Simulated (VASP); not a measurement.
# SiC (flat sheet) in VASP: further runs, part 2 of 2

VASP 6.6.1. Earlier steps stand in the parts before.

**3. Single point, PBE**

INCAR

```
SYSTEM = SiC
PREC = Accurate
ENCUT = 520
EDIFF = 1E-7
ISMEAR = 0
SIGMA = 0.02
LREAL = .FALSE.
LASPH = .TRUE.
NELM = 80
ALGO = Normal
ISIF = 2
LWAVE = .FALSE.
LCHARG = .FALSE.
LDIPOL = .TRUE.
IDIPOL = 3
DIPOL = 0.5 0.5 0.378
GGA = PE
NBANDS = 11
```

KPOINTS

```
Automatic mesh
0
G
  12 12 1
  0 0 0
```

POSCAR

```
SiC
1.0
    3.0965990390     -0.0000002936      0.0000000000
   -1.5482992652      2.6817335799      0.0000000000
    0.0000000000      0.0000000000     23.8000000000
Si C
1 1
Direct
    0.3333333333      0.6666666667      0.3781512605
    0.6666666667      0.3333333333      0.3781512605
```

Potentials or basis: VASP PAW PBE potentials, release 64 (Si, C).

Started as:

```sh
$ cat potpaw_PBE.64/Si/POTCAR potpaw_PBE.64/C/POTCAR > POTCAR
$ mpirun -np 1 vasp_std > vasp.out
```

OUTCAR:

```text
SYSTEM = SiC
   PREC = Accurate
   ENCUT = 520
   EDIFF = 1E-7
   ISMEAR = 0
   LREAL = .FALSE.
   LASPH = .TRUE.
   NELM = 80
   ISIF = 2
   GGA = PE

 ion  position               nearest neighbor table
   1  0.333  0.667  0.378-   2 1.79   2 1.79   2 1.79
   2  0.667  0.333  0.378-   1 1.79   1 1.79   1 1.79

  LATTYP: Found a hexagonal cell.
 ALAT       =     3.0965990390
 C/A-ratio  =     7.6858513809

  Lattice vectors:

 A1 = (   3.0965990390,  -0.0000002936,   0.0000000000)
 A2 = (  -1.5482992652,   2.6817335799,   0.0000000000)
 A3 = (   0.0000000000,   0.0000000000,  23.8000000000)

Analysis of symmetry for initial positions (statically):
=====================================================================
 Subroutine PRICEL returns:
 Original cell was already a primitive cell.

 Routine SETGRP: Setting up the symmetry group for a
 hexagonal supercell.

 Subroutine GETGRP returns: Found 12 space group operations
 (whereof  6 operations were pure point group operations)
 out of a pool of 24 trial point group operations.

The static configuration has the point symmetry C_3v.
 The point group associated with its full space group is D_3h.

Analysis of symmetry for dynamics (positions and initial velocities):
=====================================================================
 Subroutine PRICEL returns:
 Original cell was already a primitive cell.

 Routine SETGRP: Setting up the symmetry group for a
 hexagonal supercell.

 Subroutine GETGRP returns: Found 12 space group operations
 (whereof  6 operations were pure point group operations)
 out of a pool of 24 trial point group operations.

The dynamic configuration has the point symmetry C_3v.
 The point group associated with its full space group is D_3h.

 Subroutine INISYM returns: Found 12 space group operations
 (whereof  6 operations are pure point group operations),
 and found     1 'primitive' translations

----------------------------------------------------------------------------------------

                                     Primitive cell

  volume of cell :     197.6412

  direct lattice vectors                    reciprocal lattice vectors
     3.096599039 -0.000000294  0.000000000     0.322934950  0.186446539  0.000000000
    -1.548299265  2.681733580  0.000000000     0.000000035  0.372893140  0.000000000
     0.000000000  0.000000000 23.800000000     0.000000000  0.000000000  0.042016807

  length of vectors
     3.096599039  3.096599039 23.800000000     0.372893140  0.372893140  0.042016807

  position of ions in fractional coordinates (direct lattice)
     0.333333333  0.666666667  0.378151260
     0.666666667  0.333333333  0.378151260

  ion indices of the primitive-cell ions
   primitive index   ion index
                 1           1
                 2           2

----------------------------------------------------------------------------------------

 KPOINTS: Automatic mesh

Automatic generation of k-mesh.
 Grid dimensions read from file:
 generate k-points for:   12   12    1

 Generating k-lattice:

  Cartesian coordinates                     Fractional coordinates (reciprocal lattice)
[... 40 lines left out ...]
   dimension x,y,z NGXF=    48 NGYF=   48 NGZF=  360
   ions per type =               1   1
   NGX,Y,Z   is equivalent  to a cutoff of  12.88, 12.88, 12.57 a.u.
   NGXF,Y,Z  is equivalent  to a cutoff of  25.77, 25.77, 25.15 a.u.
 SYSTEM =  SiC
   PREC   = accura    normal or accurate (medium, high low for compatibility)
   ISTART =      0    job   : 0-new  1-cont  2-samecut
   ICHARG =      2    charge: 1-file 2-atom 10-const
   ISPIN  =      1    spin polarized calculation?
   LNONCOLLINEAR =      F non collinear calculations
   LSORBIT =      F    spin-orbit coupling
   LASPH  =      T    aspherical Exc in radial PAW
   ENCUT  =  520.0 eV  38.22 Ry    6.18 a.u.   5.76  5.76 44.25*2*pi/ulx,y,z
   NELM   =     80;   NELMIN=  2; NELMDL= -5     # of ELM steps
   EDIFF  = 0.1E-06   stopping-criterion for ELM
   LREAL  =      F    real-space projection
   EDIFFG = 0.1E-05   stopping-criterion for IOM
   NSW    =      0    number of steps for IOM
   IBRION =     -1    ionic relax: 0-MD 1-quasi-New 2-CG
   NFREE  =      0    steps in history (QN), initial steepest desc. (CG)
   ISIF   =      2    stress and relaxation
   ISYM   =      2    0-nonsym 1-usesym 2-fastsym
   POTIM  = 0.5000    time-step for ionic-motion
   TEBEG  =    0.0;   TEEND  =   0.0 temperature during run
   PSTRESS=    0.0 pullay stress
   NELECT =       8.0000    total number of electrons
   NUPDOWN=      -1.0000    fix difference up-down
   EMIN   =  10.00;   EMAX   =-10.00  energy-range for DOS
   EFERMI =   0.00;   METHOD = LEGACY
   ISMEAR =     0;   SIGMA  =   0.02  broadening in eV -4-tet -1-fermi 0-gaus
   EFERMI_NEDOS =   21; number of points for ismear=-14 and -15
   IALGO  =     38    algorithm
   IMIX   =      4    mixing-type and parameters
     AMIX     =   0.40;   BMIX     =  1.00
     AMIX_MAG =   1.60;   BMIX_MAG =  1.00
  volume/ion in A,a.u.               =      98.82       666.87
  Fermi-wavevector in a.u.,A,eV,Ry     =   0.562098  1.062212  4.298823  0.315955
  Thomas-Fermi vector in A             =   1.598675
   LORBIT       =      0    0 simple, 1 ext, 2 COOP (PROOUT), +10 PAW based schemes
   GGA     = PE    functional components
   LHFCALC =     F    Hartree Fock is set to
   AEXX    =    0.0000 exact exchange contribution
   IVDW    =     0    specifies the selected vdW correction
   LEPSILON=     F    determine dielectric tensor
   LRPA    =     F    only Hartree local field effects (RPA)
 non-spin polarized calculation
 Gauss-broadening in eV      SIGMA  =   0.02
  energy-cutoff  :      520.00
  volume of cell :      197.64
 maximum number of plane-waves:      5351
 NGX is ok and might be reduce to    24
   NGX = 11   NGY = 11   NGZ = 89

 dipolmoment           0.000000      0.000000     -0.000000 electrons x Angstroem

 number of electron       8.0000000 magnetization

 dipolmoment           0.000000      0.000000      0.000000 electrons x Angstroem

 Free energy of the ion-electron system (eV)
  ---------------------------------------------------
  ext. energy  EPLUGINS =         0.00000000
  ---------------------------------------------------
  free energy    TOTEN  =       -14.05375713 eV

  energy without entropy =      -14.05375713  energy(sigma->0) =      -14.05375713

 E-fermi :  -3.4950     XC(G=0):  -1.8317

 val. band max:       -3.6434609942   @ k =   0.3333   0.3333   0.0000
 cond. band min:      -1.1075856209   @ k =   0.5000   0.0000   0.0000
 fundamental gap:      2.5358753734
 Fermi energy:        -3.4950398507

 k-point     1 :       0.0000    0.0000    0.0000
  band No.  band energies     occupation
      1     -17.3250      2.00000
      2      -7.4064      2.00000
      3      -4.9771      2.00000
      4      -4.9771      2.00000
      5      -0.5799      0.00000
      6       1.0697      0.00000
      7       1.4125      0.00000
      8       1.9453      0.00000
      9       2.0440      0.00000
     10       2.9953      0.00000
     11       3.4235      0.00000
[... 239 lines left out ...]
 k-point    19 :       0.3333    0.3333    0.0000
  band No.  band energies     occupation
      1     -13.7890      2.00000
      2     -10.9041      2.00000
      3      -9.2925      2.00000
      4      -3.6435      2.00000
      5      -1.0945      0.00000
      6       3.2663      0.00000
      7       3.5808      0.00000
      8       5.1565      0.00000
      9       6.8811      0.00000
     10       7.7856      0.00000
     11       7.9064      0.00000

------------------------ aborting loop because EDIFF is reached ----------------------------------------

 vacuum level on the upper side and lower side of the slab       (xc-potential included)        -0.011        -0.011

  FORCE on cell =-STRESS in cart. coord.  units (eV):
  Direction    XX          YY          ZZ          XY          YZ          ZX
  --------------------------------------------------------------------------------------
  -------------------------------------------------------------------------------------
  Total       -0.0163941     -0.0163941     -0.0060306     -0.0000000      0.0000000      0.0000000
  in kB       -0.1328984     -0.1328984     -0.0488874     -0.0000000      0.0000000      0.0000000
  external PRESSURE =      -0.1048947 kB  Pullay stress =       0.0000000 kB

 VOLUME and BASIS-vectors are now :
 -----------------------------------------------------------------------------
  energy-cutoff  :      520.00
  volume of cell :      197.64
      direct lattice vectors                 reciprocal lattice vectors
     3.096599039 -0.000000294  0.000000000     0.322934950  0.186446539  0.000000000
    -1.548299265  2.681733580  0.000000000     0.000000035  0.372893140  0.000000000
     0.000000000  0.000000000 23.800000000     0.000000000  0.000000000  0.042016807

 POSITION                                       TOTAL-FORCE (eV/Angst)
 -----------------------------------------------------------------------------------
      0.00000      1.78782      9.00000        -0.000000     -0.000000     -0.000000
      1.54830      0.89391      9.00000         0.000000      0.000000      0.000000
 -----------------------------------------------------------------------------------
    total drift:                                0.000000     -0.000000     -0.000009

  FREE ENERGIE OF THE ION-ELECTRON SYSTEM (eV)
  ---------------------------------------------------
  free  energy   TOTEN  =       -14.0537571313 eV

  energy  without entropy=      -14.0537571313  energy(sigma->0) =      -14.05375713

 vacuum level on the upper side and lower side of the slab         1.372         1.372
```

Wall time 54 s (1 thread of Intel Xeon Platinum 8488C (Sapphire Rapids), shared host); peak memory 0.3 GiB.

Results:

```yaml
Free_energy: -14.0538 eV
Band_gap_on_the_k_mesh: 2.54 eV, indirect (least direct gap 2.55 eV)
```
